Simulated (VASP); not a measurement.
# GaP (F-43m) in VASP: notebook, part 2 of 2

VASP 6.6.1.

### 4 Relaxation of the atoms, PBEsol (strained cell)

INCAR reads:

```
SYSTEM = GaP
ALGO     = Normal         ! electronic algorithm
EDIFF    = 1E-7           ! SCF threshold, eV
EDIFFG   = -0.002         ! ionic threshold
ENCUT    = 450            ! plane-wave cutoff, eV
GGA      = PS             ! functional
GGA_COMPAT= .FALSE.      
IBRION   = 2              ! ionic algorithm
ISIF     = 2              ! what is computed and relaxed
ISMEAR   = 0              ! smearing method
LASPH    = .TRUE.         ! aspherical terms in the spheres
LCHARG   = .FALSE.        ! write CHGCAR
LREAL    = .FALSE.        ! projectors in reciprocal space
LWAVE    = .FALSE.        ! write WAVECAR
NELM     = 120            ! most SCF steps
NELMIN   = 4            
NSW      = 60             ! ionic steps
PREC     = Accurate       ! precision mode
SIGMA    = 0.02           ! smearing width, eV
```

KPOINTS reads:

```
k-points
0
G
  8 8 8
  0 0 0
```

POSCAR reads:

```
GaP
1.0
    0.0000000000      2.6920325960      2.6920325960
    2.6920325960      0.0000000000      2.6920325960
    2.6920325960      2.6920325960      0.0000000000
Ga P
1 1
Direct
    0.0000000000      0.0000000000      0.0000000000
    0.2500000000      0.2500000000      0.2500000000
```

Potentials or basis: VASP PAW PBE potentials, release 64 (Ga_d, P).

On the command line:

```sh
$ cat potpaw_PBE.64/Ga_d/POTCAR potpaw_PBE.64/P/POTCAR > POTCAR
$ mpirun -np 1 vasp_std > vasp.out
```

OUTCAR:

```text
SYSTEM = GaP
   EDIFF = 1E-7
   EDIFFG = -0.002
   ENCUT = 450
   GGA = PS
   IBRION = 2
   ISIF = 2
   ISMEAR = 0
   LASPH = .TRUE.
   LREAL = .FALSE.
   NELM = 120
   NELMIN = 4
   NSW = 60
   PREC = Accurate

 ion  position               nearest neighbor table
   1  0.000  0.000  0.000-   2 2.33   2 2.33   2 2.33   2 2.33
   2  0.250  0.250  0.250-   1 2.33   1 2.33   1 2.33   1 2.33

  LATTYP: Found a face centered cubic cell.
 ALAT       =     5.3840651920

  Lattice vectors:

 A1 = (   0.0000000000,   2.6920325960,   2.6920325960)
 A2 = (   2.6920325960,   0.0000000000,   2.6920325960)
 A3 = (   2.6920325960,   2.6920325960,   0.0000000000)

Analysis of symmetry for initial positions (statically):
=====================================================================
 Subroutine PRICEL returns:
 Original cell was already a primitive cell.

 Routine SETGRP: Setting up the symmetry group for a
 face centered cubic supercell.

 Subroutine GETGRP returns: Found 24 space group operations
 (whereof 24 operations were pure point group operations)
 out of a pool of 48 trial point group operations.

The static configuration has the point symmetry T_d .

Analysis of symmetry for dynamics (positions and initial velocities):
=====================================================================
 Subroutine PRICEL returns:
 Original cell was already a primitive cell.

 Routine SETGRP: Setting up the symmetry group for a
 face centered cubic supercell.

 Subroutine GETGRP returns: Found 24 space group operations
 (whereof 24 operations were pure point group operations)
 out of a pool of 48 trial point group operations.

The dynamic configuration has the point symmetry T_d .

 Subroutine INISYM returns: Found 24 space group operations
 (whereof 24 operations are pure point group operations),
 and found     1 'primitive' translations

----------------------------------------------------------------------------------------

                                     Primitive cell

  volume of cell :      39.0185

  direct lattice vectors                    reciprocal lattice vectors
     0.000000000  2.692032596  2.692032596    -0.185733264  0.185733264  0.185733264
     2.692032596  0.000000000  2.692032596     0.185733264 -0.185733264  0.185733264
     2.692032596  2.692032596  0.000000000     0.185733264  0.185733264 -0.185733264

  length of vectors
     3.807109008  3.807109008  3.807109008     0.321699449  0.321699449  0.321699449

  position of ions in fractional coordinates (direct lattice)
     0.000000000  0.000000000  0.000000000
     0.250000000  0.250000000  0.250000000

  ion indices of the primitive-cell ions
   primitive index   ion index
                 1           1
                 2           2

----------------------------------------------------------------------------------------

 KPOINTS: k-points

Automatic generation of k-mesh.
 Grid dimensions read from file:
 generate k-points for:    8    8    8

 Generating k-lattice:

  Cartesian coordinates                     Fractional coordinates (reciprocal lattice)
    -0.023216658  0.023216658  0.023216658     0.125000000  0.000000000  0.000000000
     0.023216658 -0.023216658  0.023216658     0.000000000  0.125000000  0.000000000
[... 43 lines left out ...]
   dimension x,y,z NGX =    28 NGY =   28 NGZ =   28
   dimension x,y,z NGXF=    56 NGYF=   56 NGZF=   56
   ions per type =               1   1
   NGX,Y,Z   is equivalent  to a cutoff of  12.23, 12.23, 12.23 a.u.
   NGXF,Y,Z  is equivalent  to a cutoff of  24.45, 24.45, 24.45 a.u.
 SYSTEM =  GaP
   PREC   = accura    normal or accurate (medium, high low for compatibility)
   ISTART =      0    job   : 0-new  1-cont  2-samecut
   ICHARG =      2    charge: 1-file 2-atom 10-const
   ISPIN  =      1    spin polarized calculation?
   LNONCOLLINEAR =      F non collinear calculations
   LSORBIT =      F    spin-orbit coupling
   LASPH  =      T    aspherical Exc in radial PAW
   ENCUT  =  450.0 eV  33.07 Ry    5.75 a.u.   6.59  6.59  6.59*2*pi/ulx,y,z
   NELM   =    120;   NELMIN=  4; NELMDL= -5     # of ELM steps
   EDIFF  = 0.1E-06   stopping-criterion for ELM
   LREAL  =      F    real-space projection
   EDIFFG = -.2E-02   stopping-criterion for IOM
   NSW    =     60    number of steps for IOM
   IBRION =      2    ionic relax: 0-MD 1-quasi-New 2-CG
   NFREE  =      1    steps in history (QN), initial steepest desc. (CG)
   ISIF   =      2    stress and relaxation
   ISYM   =      2    0-nonsym 1-usesym 2-fastsym
   POTIM  = 0.5000    time-step for ionic-motion
   TEBEG  =    0.0;   TEEND  =   0.0 temperature during run
   PSTRESS=    0.0 pullay stress
   NELECT =      18.0000    total number of electrons
   NUPDOWN=      -1.0000    fix difference up-down
   EMIN   =  10.00;   EMAX   =-10.00  energy-range for DOS
   EFERMI =   0.00;   METHOD = LEGACY
   ISMEAR =     0;   SIGMA  =   0.02  broadening in eV -4-tet -1-fermi 0-gaus
   EFERMI_NEDOS =   21; number of points for ismear=-14 and -15
   IALGO  =     38    algorithm
   IMIX   =      4    mixing-type and parameters
     AMIX     =   0.40;   BMIX     =  1.00
     AMIX_MAG =   1.60;   BMIX_MAG =  1.00
  volume/ion in A,a.u.               =      19.51       131.66
  Fermi-wavevector in a.u.,A,eV,Ry     =   1.264956  2.390420 21.770862  1.600113
  Thomas-Fermi vector in A             =   2.398234
   LORBIT       =      0    0 simple, 1 ext, 2 COOP (PROOUT), +10 PAW based schemes
   GGA     = PS    functional components
   LHFCALC =     F    Hartree Fock is set to
   AEXX    =    0.0000 exact exchange contribution
   IVDW    =     0    specifies the selected vdW correction
   LEPSILON=     F    determine dielectric tensor
   LRPA    =     F    only Hartree local field effects (RPA)
 conjugate gradient relaxation of ions
 non-spin polarized calculation
 Gauss-broadening in eV      SIGMA  =   0.02
  energy-cutoff  :      450.00
  volume of cell :       39.02
 maximum number of plane-waves:       877
 NGX is ok and might be reduce to    28

 number of electron      17.9999995 magnetization

 Free energy of the ion-electron system (eV)
  ---------------------------------------------------
  ext. energy  EPLUGINS =         0.00000000
  ---------------------------------------------------
  free energy    TOTEN  =        -9.91093847 eV

  energy without entropy =       -9.91093847  energy(sigma->0) =       -9.91093847

 E-fermi :   5.0680     XC(G=0): -10.1887

 val. band max:        4.9523248124   @ k =   0.0000   0.0000   0.0000
 cond. band min:       6.3902558652   @ k =   0.5000   0.5000   0.0000
 fundamental gap:      1.4379310528
 Fermi energy:         5.0680298902

 k-point     1 :       0.0000    0.0000    0.0000
  band No.  band energies     occupation
      1      -9.6584      2.00000
      2      -9.6584      2.00000
      3      -9.6584      2.00000
      4      -9.5459      2.00000
      5      -9.5459      2.00000
      6      -7.8565      2.00000
      7       4.9523      2.00000
      8       4.9523      2.00000
      9       4.9523      2.00000
     10       7.0072      0.00000
     11       8.7671      0.00000
     12       8.7671      0.00000
     13       8.7671      0.00000
[... 354 lines left out ...]
  band No.  band energies     occupation
      1      -9.7601      2.00000
      2      -9.6236      2.00000
      3      -9.6096      2.00000
      4      -9.5523      2.00000
      5      -9.5376      2.00000
      6      -5.2097      2.00000
      7      -1.7055      2.00000
      8       1.5754      2.00000
      9       2.8875      2.00000
     10       8.4486      0.00000
     11       9.1213      0.00000
     12      11.4690      0.00000
     13      12.9002      0.00000

 [... further k-points ...]

------------------------ aborting loop because EDIFF is reached ----------------------------------------

  FORCE on cell =-STRESS in cart. coord.  units (eV):
  Direction    XX          YY          ZZ          XY          YZ          ZX
  --------------------------------------------------------------------------------------
  -------------------------------------------------------------------------------------
  Total        0.6302168      0.6302168      0.6302168      0.0000000      0.0000000      0.0000000
  in kB       25.8779351     25.8779351     25.8779351      0.0000000      0.0000000      0.0000000
  external PRESSURE =      25.8779351 kB  Pullay stress =       0.0000000 kB

 VOLUME and BASIS-vectors are now :
 -----------------------------------------------------------------------------
  energy-cutoff  :      450.00
  volume of cell :       39.02
      direct lattice vectors                 reciprocal lattice vectors
     0.000000000  2.692032596  2.692032596    -0.185733264  0.185733264  0.185733264
     2.692032596  0.000000000  2.692032596     0.185733264 -0.185733264  0.185733264
     2.692032596  2.692032596  0.000000000     0.185733264  0.185733264 -0.185733264

 POSITION                                       TOTAL-FORCE (eV/Angst)
 -----------------------------------------------------------------------------------
      0.00000      0.00000      0.00000         0.000000      0.000000      0.000000
      1.34602      1.34602      1.34602        -0.000000     -0.000000     -0.000000
 -----------------------------------------------------------------------------------
    total drift:                                0.000000      0.000000      0.000000

  FREE ENERGIE OF THE ION-ELECTRON SYSTEM (eV)
  ---------------------------------------------------
  free  energy   TOTEN  =        -9.9109384664 eV

  energy  without entropy=       -9.9109384664  energy(sigma->0) =       -9.91093847

 reached required accuracy - stopping structural energy minimisation
```

It took 13 s on 1 thread of Intel Xeon Platinum 8259CL at 2.50GHz (Skylake/Cascade Lake), shared host; peak memory 0.16 GiB.

What came out:

```yaml
Free_energy: -9.9109 eV
Pressure_after_relaxing: 2.6 GPa
Band_gap_on_the_k_mesh: 1.44 eV (least direct gap 2.05 eV)
```

Final structure:
```xyz
2
Lattice="0.0000 2.6920 2.6920 2.6920 0.0000 2.6920 2.6920 2.6920 0.0000" Properties=species:S:1:pos:R:3 pbc="T T T"
Ga    0.0000    0.0000    0.0000
P     1.3460    1.3460    1.3460
```

Levels at points of the mesh, in eV from the valence-band top:
| k point | band 6 | band 7 | band 8 | band 9 | band 10 | band 11 | band 12 | band 13 |
| --- | --- | --- | --- | --- | --- | --- | --- | --- |
| (0.00, 0.00, 0.00) | -12.81 | 0.00 | 0.00 | 0.00 | 2.05 | 3.81 | 3.81 | 3.81 |
| (0.50, 0.00, 0.00) | -10.59 | -6.91 | -1.18 | -1.18 | 1.70 | 4.64 | 4.64 | 8.15 |
| (0.50, 0.50, 0.00) | -9.63 | -6.99 | -2.84 | -2.84 | 1.44 | 1.68 | 10.83 | 10.83 |

Caveat: the cell differs from its parent crystal (strained cell); the relaxation stopped at its first step, so nothing moved; the PAW data sets were made with another functional, which shifts forces and pressure a little.

### 5 The runs side by side

```tsv
task	cell	cutoff (eV)	smearing	gap on the mesh (eV)	pressure (GPa)
single point	as given	500	gaussian 0.02 eV	1.44	2.6
single point	as given	500	gaussian 0.01 eV	1.44	2.6
relaxation of the atoms	atoms relaxed	450	gaussian 0.02 eV	1.44	2.6
```

Alike in all rows: level PBEsol; potentials or basis VASP PAW PBE potentials, release 64 (Ga_d, P); no spin polarisation; k mesh 8 × 8 × 8.

Caveats: the PAW data sets were made with another functional, which shifts forces and pressure a little; the relaxation stopped at its first step, so nothing moved (at least some runs).

Total energies depend on the potentials used, so only differences within one code and one set of settings carry meaning.
